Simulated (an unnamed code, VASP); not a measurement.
## Ca3H2 in VASP and in the unnamed code

```
CELL_PARAMETERS angstrom
6.03345 0.00000 0.00000
-3.01672 5.22512 0.00000
0.00000 0.00000 4.29529
ATOMIC_POSITIONS crystal
Ca 0.00000 0.00000 0.00000
Ca 0.33333 0.66667 0.59121
Ca 0.66667 0.33333 0.40879
H 0.33333 0.66667 0.08948
H 0.66667 0.33333 0.91052
```

Alike in both runs: task relaxation of cell and atoms; functional PBE; k mesh 6 × 6 × 10; occupations gaussian, width 0.1 eV; no spin polarisation.

|  | VASP | unnamed code |
| --- | --- | --- |
| version | VASP 6.6.1 | unnamed code |
| potentials or method | VASP PAW PBE potentials, release 64 (Ca_sv, H) | scalar-relativistic, plane waves, PAW |
| plane-wave cutoff (eV) | 600 | 420 |
| valence electrons in the cell | 32 | 32 |

```tsv
	VASP	unnamed code	unnamed code less VASP
gap on the k mesh at the Fermi level, each at its own relaxed structure (eV)	none	none	-
relaxed volume (Å³/atom)	27.12	27.08	-0.037
relaxed length of the cell vector where the two differ most in proportion (Å)	4.300	4.295	-0.0050
```

A gap of «none» marks a metal or a gap that the smearing closes.

Cost of the runs:

|  | VASP | unnamed code |
| --- | --- | --- |
| wall time | not given | 18 s |
| run on | 1 core | 1 thread |
| processor | Intel Xeon 6975P-C (Granite Rapids) | Arm Neoverse V1 |
| launch command | `mpirun -np 1 vasp_std > vasp.out` | `dft run input.yaml --threads 1 --pin off --max-ram 2560MiB --backend cpu --events-out ev --progress --plain --runs-dir out` |

Each time is that of a single run on a shared host, so it is rough. The unnamed code's time covers its whole relaxation, of 2 steps. The unnamed code was a development build. These times show the scale of the cost.
